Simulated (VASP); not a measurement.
Cu: single point with HSE06

Crystal: Cu.

```
CELL_PARAMETERS angstrom
2.53410 0.00000 0.00000
-1.26705 2.19459 0.00000
0.00000 0.00000 4.11257
ATOMIC_POSITIONS crystal
Cu 0.66667 0.33333 0.75000
Cu 0.33333 0.66667 0.25000
```

This isn't the form of Cu at room conditions, which is fcc.

```json
{
  "Program": "VASP 6.6.1",
  "Task": "single point",
  "Functional": "HSE06",
  "Potentials or basis": "VASP PAW PBE potentials, release 64 (Cu)",
  "Cutoff": "520 eV",
  "k mesh": "6 × 6 × 4",
  "Occupations": "fermi-dirac, width 0.05 eV",
  "Spin": "no spin polarisation"
}
```

```
Pressure               : 8.5 GPa
Band gap on the k mesh : zero (bands 11 and 12 overlap by 8.05 eV)
```

Stress tensor (GPa, compression positive):
```
9.37 0.00 0.00
0.00 9.37 0.00
0.00 0.00 6.62
```

Levels at points of the mesh, in eV from the Fermi level:
```
           k point  band 7  band 8  band 9  band 10  band 11  band 12  band 13  band 14  band 15  band 16
(0.00, 0.00, 0.00)   -3.92   -3.64   -3.64    -2.69    -2.69    -0.70     5.10    23.04    24.11    24.11
(0.50, 0.00, 0.00)   -3.80   -2.60   -2.55    -2.47     0.11     2.21     9.26     9.83    12.29    13.07
(0.00, 0.00, 0.50)   -4.21   -4.21   -2.99    -2.99    -2.99    -2.99    14.51    14.51    23.78    23.78
(0.50, 0.00, 0.50)   -2.78   -2.78   -2.51    -2.51     1.00     1.00     6.16     6.16    18.12    18.12
```

It took 34 min on 1 thread of Intel(R) Xeon(R) Platinum 8259CL CPU @ 2.50GHz (Skylake/Cascade Lake), with other jobs on the host, peak memory 0.24 GiB.

Caveat: the k points lie up to 0.48 Å⁻¹ apart, too coarse for converged energies and pressures of a metal; the PAW data sets were made with another functional, which shifts forces and pressure a little.
